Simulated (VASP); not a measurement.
Runs of VASP 6.6.1 on MnS (Rambergite). The structure is that of space group P6_3mc (No. 186), or close to it. The cells are those of the table. 

| cell | k mesh | gap on the mesh (eV) | pressure (GPa) | largest force (eV/Å) |
| --- | --- | --- | --- | --- |
| a = 3.452, b = 3.452, c = 6.013 Å, angles 90.0, 90.0, 120.0°, 4 atoms | 12 × 12 × 6 | none | 0.1 | - |
| a = 3.510, b = 3.510, c = 6.045 Å, angles 90.0, 90.0, 120.0°, 4 atoms | 12 × 12 × 6 | none | -4.4 | 0.01 |
| a = 3.480, b = 3.480, c = 6.033 Å, angles 90.0, 90.0, 120.0°, 4 atoms | 12 × 12 × 6 | none | -2.3 | - |
| a = 3.421, b = 3.421, c = 5.997 Å, angles 90.0, 90.0, 120.0°, 4 atoms | 12 × 12 × 6 | none | 2.8 | 0.01 |
| a = 3.381, b = 3.381, c = 6.014 Å, angles 90.0, 90.0, 120.0°, 4 atoms | 12 × 12 × 6 | none | (a) | - |
| a = 3.461, b = 3.461, c = 5.987 Å, angles 90.0, 90.0, 120.0°, 4 atoms | 10 × 10 × 6 | none | 0.1 | - |

Alike in all rows: task single point; level PBE; potentials or basis VASP PAW PBE potentials, release 64 (Mn_pv, S); no spin polarisation; cutoff (eV) 520; smearing gaussian 0.05 eV.

Fill in the values left out.

(a) 5.6.

Caveats: the run has no spin polarisation; semilocal functionals often make such compounds metallic where correlation or magnetic order opens a gap, which also shifts bond lengths.

A gap of «none» marks levels without a gap at the run's occupations.

Time and hardware: 6 timed runs behind this (PBE single point; inputs of 4 atoms) took 78 s to 2.1 min of wall time each (median 98 s), on one MPI rank of Intel Xeon Platinum 8259CL (Skylake/Cascade Lake). Launch command: `mpirun -np 1 vasp_std > vasp.out`. The hosts were shared with other jobs, which can slow a run.
